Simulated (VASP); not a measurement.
A run of VASP 6.6.1 is set up as follows.

Contents of INCAR:

```
SYSTEM = Pb
  PREC = Accurate
  ENCUT = 520
  EDIFF = 1E-6
  ISMEAR = -1
  SIGMA = 0.05
  LREAL = .False.
  LASPH = .True.
  NELM = 150
  ALGO = Normal
  ISIF = 2
  LWAVE = .False.
  LCHARG = .False.
  MAGMOM = 0 0 0 0 0 0
  LORBIT = 11
  LSORBIT = .True.
  GGA_COMPAT = .False.
  LORBMOM = .True.
  GGA = PE
  NBANDS = 40
```

KPOINTS

```
Automatic mesh
0
Gamma
  9 9 9
  0 0 0
```

POSCAR

```
Pb
1.0
    0.0000000000      3.5278039657      3.5278039657
    3.5278039657      0.0000000000      3.5278039657
    3.5278039657      3.5278039657      0.0000000000
Pb
2
Direct
    0.0000000000      0.0000000000      0.0000000000
    0.2500000000      0.2500000000      0.2500000000
```

Potentials or basis: VASP PAW PBE potentials, release 64 (Pb_d).

Command:

```bash
$ cat potpaw_PBE.64/Pb_d/POTCAR > POTCAR
$ mpirun -np 1 vasp_ncl > vasp.out
```

(1) Estimate the net moment.

(2) Predict the pressure.

Answers

(1) 0.00 μB per cell.

(2) 0.4 GPa.

Run time: the PBE single point with spin-orbit coupling behind this (2 atoms in its input) took 3.5 min (wall time) on one MPI rank of Intel Xeon 6975P-C (Granite Rapids). The host was shared, so the time is rough.
